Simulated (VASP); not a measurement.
# RuS2 in VASP: a series of runs, part 2 of 2

VASP 6.6.1. Earlier steps stand in the parts before.

### 4 Single point, PBE, collinear spin, ferromagnetic start (atom 3 (S) moved 0.08 Å along y)

Contents of INCAR:

```
PREC     = Accurate       # precision mode
ENCUT    = 500            # plane-wave cutoff, eV
EDIFF    = 1E-6           # SCF threshold, eV
ISMEAR   = 0              # smearing method
SIGMA    = 0.05           # smearing width, eV
LREAL    = False          # projectors in reciprocal space
LASPH    = True           # aspherical terms in the spheres
NELM     = 200            # most SCF steps
ALGO     = Normal         # electronic algorithm
ISIF     = 2              # what is computed and relaxed
LWAVE    = False          # write WAVECAR
LCHARG   = False          # write CHGCAR
ISPIN    = 2              # spin polarisation
MAGMOM   = 0.58 0 0       # initial moments
LORBIT   = 11             # projections on sites
LMAXMIX  = 4              # l up to which the mixer works
GGA      = PE             # functional
NBANDS   = 24             # bands
GGA_COMPAT= False
```

Contents of KPOINTS:

```
regular mesh
0
Gamma
  12 12 8
```

Contents of POSCAR:

```
RuS2
1.0
    3.4363295606      0.0000000000      0.0000000000
   -1.7181647803      2.9759486953      0.0000000000
    0.0000000000      0.0000000000      5.1593450393
Ru S
1 2
Direct
    0.0000000000      0.0000000000      0.0000000000
    0.3333333333      0.6666666667      0.2537758778
    0.6801077586      0.3602155172      0.7462241222
```

On the command line:

```console
$ cat potpaw_PBE.64/Ru_pv/POTCAR potpaw_PBE.64/S/POTCAR > POTCAR
$ mpirun -np 1 vasp_std > vasp.out
```

It took 7.6 min on 1 thread of AMD EPYC 9R45 (Zen 5), shared host; peak memory 0.58 GiB.

It converged, with:

```yaml
Free_energy: -17.9851 eV
Pressure: 0.0 GPa
Largest_force: 0.454 eV/Å
Net_moment: 0.80 μB per cell
Site_moments: Ru +0.58; S +0.06 μB
Valence_electrons_inside_the_program's_atomic_spheres: Ru 12.60; S 3.64
```

Forces in eV/Å, atoms in the order of the input:
```
Ru   0.000  0.357  0.051
S    0.000  0.097 -0.027
S    0.000 -0.454 -0.024
```

Stress tensor (GPa, compression positive):
```
-1.93  0.00  0.00
 0.00  1.84  2.17
 0.00  2.17  0.03
```

Levels at points of the mesh, in eV from the Fermi level:
Spin up:
```csv
k point,band 9,band 10,band 11,band 12,band 13,band 14,band 15,band 16,band 17,band 18
"(0.00, 0.00, 0.00)",-1.99,-1.94,-0.74,-0.45,-0.35,0.28,2.64,2.89,5.46,7.09
"(0.50, 0.00, 0.00)",-3.80,-3.14,-2.38,-1.38,-0.98,-0.35,2.71,3.48,7.04,7.29
"(0.00, 0.50, 0.00)",-3.68,-3.34,-2.41,-1.43,-0.99,-0.38,2.87,3.35,6.94,7.15
"(0.00, 0.00, 0.50)",-2.71,-2.02,-1.98,-0.75,-0.74,0.28,3.35,3.48,6.44,8.43
"(0.50, 0.00, 0.50)",-3.81,-1.95,-1.69,-1.12,-0.96,-0.46,2.49,3.61,5.62,6.69
"(0.00, 0.50, 0.50)",-3.93,-1.91,-1.83,-1.23,-1.00,-0.51,2.38,3.65,5.76,6.88
```
Spin down:
```csv
k point,band 9,band 10,band 11,band 12,band 13,band 14,band 15,band 16,band 17,band 18
"(0.00, 0.00, 0.00)",-1.55,-1.53,-0.44,-0.25,-0.22,0.34,2.84,3.09,5.51,7.20
"(0.50, 0.00, 0.00)",-3.70,-3.07,-2.27,-1.07,-0.44,0.13,2.91,3.67,7.13,7.46
"(0.00, 0.50, 0.00)",-3.58,-3.26,-2.29,-1.13,-0.47,0.08,3.07,3.55,7.03,7.32
"(0.00, 0.00, 0.50)",-2.65,-1.58,-1.56,-0.62,-0.61,0.57,3.56,3.68,6.49,8.53
"(0.50, 0.00, 0.50)",-3.63,-1.76,-1.42,-1.01,-0.44,0.04,2.69,3.81,5.69,6.84
"(0.00, 0.50, 0.50)",-3.75,-1.71,-1.57,-1.14,-0.48,-0.02,2.58,3.86,5.83,7.02
```

Caveat: the cell differs from its parent crystal (atom 3 (S) moved 0.08 Å along y); an empty level that is flat over the whole mesh can mark a ghost state of the potentials, or a narrow d or f band.

### 5 Single point, PBE, collinear spin, ferromagnetic start (atom 1 (Ru) moved 0.12 Å along y)

Contents of INCAR:

```
SYSTEM = RuS2
  PREC = Accurate
  ENCUT = 500
  EDIFF = 1E-6
  ISMEAR = 0
  SIGMA = 0.05
  LREAL = .FALSE.
  LASPH = .TRUE.
  NELM = 200
  ALGO = Normal
  ISIF = 2
  LWAVE = .FALSE.
  LCHARG = .FALSE.
  ISPIN = 2
  MAGMOM = 0.58 0 0
  LORBIT = 11
  LMAXMIX = 4
  GGA = PE
  NBANDS = 24
  GGA_COMPAT = .FALSE.
```

Contents of KPOINTS:

```
Automatic mesh
0
G
  12 12 8
  0 0 0
```

Contents of POSCAR:

```
RuS2
1.0
    3.4363295606      0.0000000000      0.0000000000
   -1.7181647803      2.9759486953      0.0000000000
    0.0000000000      0.0000000000      5.1593450393
Ru S
1 2
Direct
    0.0201616379      0.0403232758      0.0000000000
    0.3333333333      0.6666666667      0.2537758778
    0.6666666667      0.3333333333      0.7462241222
```

On the command line:

```console
$ cat potpaw_PBE.64/Ru_pv/POTCAR potpaw_PBE.64/S/POTCAR > POTCAR
$ mpirun -np 1 vasp_std > vasp.out
```

Wall time 19 min (1 thread of Oxide Virtual Turin-like, shared host); peak memory 0.58 GiB.

It converged, with:

- Free energy: -17.9501 eV
- Pressure: 0.6 GPa
- Largest force: 0.831 eV/Å
- Net moment: 0.75 μB per cell
- Site moments: Ru +0.53; S +0.07 μB
- Valence electrons inside the program's atomic spheres: Ru 12.62; S 3.64

Forces in eV/Å, atoms in the order of the input:
```
Ru   0.000 -0.831 -0.010
S    0.000  0.524  0.010
S    0.000  0.307  0.000
```

Stress tensor (GPa, compression positive):
```
0.20 0.00 0.00
0.00 1.07 0.93
0.00 0.93 0.41
```

Levels at points of the mesh, in eV from the Fermi level:
Spin up:
```
           k point  band 11  band 12  band 13  band 14  band 15  band 16
(0.00, 0.00, 0.00)    -0.84    -0.32    -0.20     0.18     2.69     2.70
(0.50, 0.00, 0.00)    -2.47    -1.37    -0.98    -0.36     2.72     3.29
(0.00, 0.50, 0.00)    -2.45    -1.40    -0.99    -0.36     2.69     3.43
(0.00, 0.00, 0.50)    -2.16    -0.64    -0.63     0.27     3.28     3.35
(0.50, 0.00, 0.50)    -1.55    -1.25    -0.88    -0.46     2.31     3.56
(0.00, 0.50, 0.50)    -1.89    -1.08    -0.99    -0.48     2.45     3.60
```
Spin down:
| k point | band 9 | band 10 | band 11 | band 12 | band 13 | band 14 | band 15 | band 16 | band 17 | band 18 |
| --- | --- | --- | --- | --- | --- | --- | --- | --- | --- | --- |
| (0.00, 0.00, 0.00) | -1.78 | -1.77 | -0.56 | -0.15 | 0.02 | 0.25 | 2.87 | 2.89 | 5.53 | 7.09 |
| (0.50, 0.00, 0.00) | -3.67 | -3.16 | -2.36 | -1.08 | -0.50 | 0.06 | 2.91 | 3.48 | 7.16 | 7.20 |
| (0.00, 0.50, 0.00) | -3.72 | -3.19 | -2.33 | -1.13 | -0.50 | 0.08 | 2.88 | 3.62 | 7.06 | 7.38 |
| (0.00, 0.00, 0.50) | -2.65 | -1.84 | -1.81 | -0.48 | -0.45 | 0.54 | 3.46 | 3.55 | 6.53 | 8.34 |
| (0.50, 0.00, 0.50) | -3.74 | -2.08 | -1.33 | -1.06 | -0.46 | -0.01 | 2.49 | 3.74 | 5.80 | 6.81 |
| (0.00, 0.50, 0.50) | -3.77 | -1.76 | -1.71 | -0.95 | -0.50 | -0.03 | 2.64 | 3.78 | 5.68 | 6.80 |

Caveat: the cell differs from its parent crystal (atom 1 (Ru) moved 0.12 Å along y); an empty level that is flat over the whole mesh can mark a ghost state of the potentials, or a narrow d or f band.

### 6 Overview

| task | cell | cutoff (eV) | gap on the mesh (eV) | pressure (GPa) | moment (μB) | largest force (eV/Å) |
| --- | --- | --- | --- | --- | --- | --- |
| relaxation of shape and atoms at fixed volume | relaxed from a = 3.459, b = 3.459, c = 5.194 Å, angles 90.0, 90.0, 120.0°, 3 atoms, atomic positions A | 500 | none | -0.6 | 0.89 | - |
| single point | a = 3.449, b = 3.449, c = 5.634 Å, angles 90.0, 90.0, 120.0°, 3 atoms, atomic positions B | 520 | none | -1.5 | 1.08 | 0.02 |
| single point | a = 3.436, b = 3.436, c = 5.159 Å, angles 90.0, 90.0, 120.0°, 3 atoms, atomic positions C | 500 | none | 0.0 | 0.80 | 0.45 |
| single point | a = 3.436, b = 3.436, c = 5.159 Å, angles 90.0, 90.0, 120.0°, 3 atoms, atomic positions D | 500 | none | 0.6 | 0.75 | 0.83 |

Alike in all rows: level PBE; potentials or basis VASP PAW PBE potentials, release 64 (Ru_pv, S); spin collinear, ferromagnetic start; k mesh 12 × 12 × 8; smearing gaussian 0.05 eV.

Caveats: an empty level that is flat over the whole mesh can mark a ghost state of the potentials, or a narrow d or f band (at least some runs); this functional lacks dispersion, which binds layers or chains, so the pressure and a relaxed spacing across them are unreliable (at least some runs).

Absolute energies hang on the potentials; compare differences alone.
